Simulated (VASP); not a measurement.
AgCl: single point with PBE

AgCl:

```
Ag Cl
1.0
     0.00000    2.84334    2.80602
     2.84334    0.00000    2.80602
     2.84334    2.84334    0.00000
Ag Cl
1 1
Direct
  0.48503 0.51497 0.51497
  0.04554 0.95446 0.95446
```

This cell differs from its parent crystal: atoms displaced along a vibrational mode, the cell strained.

- Program: VASP 6.6.1
- Task: single point
- Functional: PBE
- Potentials or basis: VASP PAW PBE potentials, release 64 (Ag, Cl)
- Cutoff: 520 eV
- k mesh: 8 × 8 × 8
- Occupations: gaussian, width 0.05 eV
- Spin: no spin polarisation

| Property | Result |
| --- | --- |
| Pressure | 0.5 GPa |
| Largest force | 0.459 eV/Å |
| Band gap on the k mesh | 1.05 eV (least direct gap 1.99 eV) |

Forces on the atoms (eV/Å):
```
Ag  -0.459  0.000  0.000
Cl   0.459  0.000  0.000
```

Stress tensor (GPa, compression positive):
```
 3.34  0.00  0.00
 0.00 -0.97  0.00
 0.00  0.00 -0.86
```

Levels at points of the mesh, in eV from the valence-band top:
| k point | band 6 | band 7 | band 8 | band 9 | band 10 | band 11 | band 12 | band 13 |
| --- | --- | --- | --- | --- | --- | --- | --- | --- |
| (0.00, 0.00, 0.00) | -2.10 | -1.42 | -1.41 | -0.94 | 1.05 | 10.47 | 10.50 | 10.61 |
| (0.50, 0.00, 0.00) | -1.88 | -1.57 | -0.06 | 0.00 | 4.58 | 6.23 | 7.93 | 8.17 |
| (0.50, 0.50, 0.00) | -1.77 | -1.74 | -1.70 | -1.45 | 2.64 | 7.67 | 8.59 | 11.61 |
| (0.50, 0.00, 0.50) | -1.77 | -1.74 | -1.70 | -1.42 | 2.65 | 7.75 | 8.46 | 11.62 |
| (0.00, 0.50, 0.50) | -1.94 | -1.78 | -1.78 | -1.74 | 2.66 | 8.19 | 8.76 | 11.24 |

It took 44 s on 1 thread of Intel(R) Xeon(R) Platinum 8488C (Sapphire Rapids) (shared host), peak memory 0.21 GiB.

Caveat: the cell differs from its parent crystal (atoms displaced along a vibrational mode, the cell strained). A k mesh can miss the band edges.
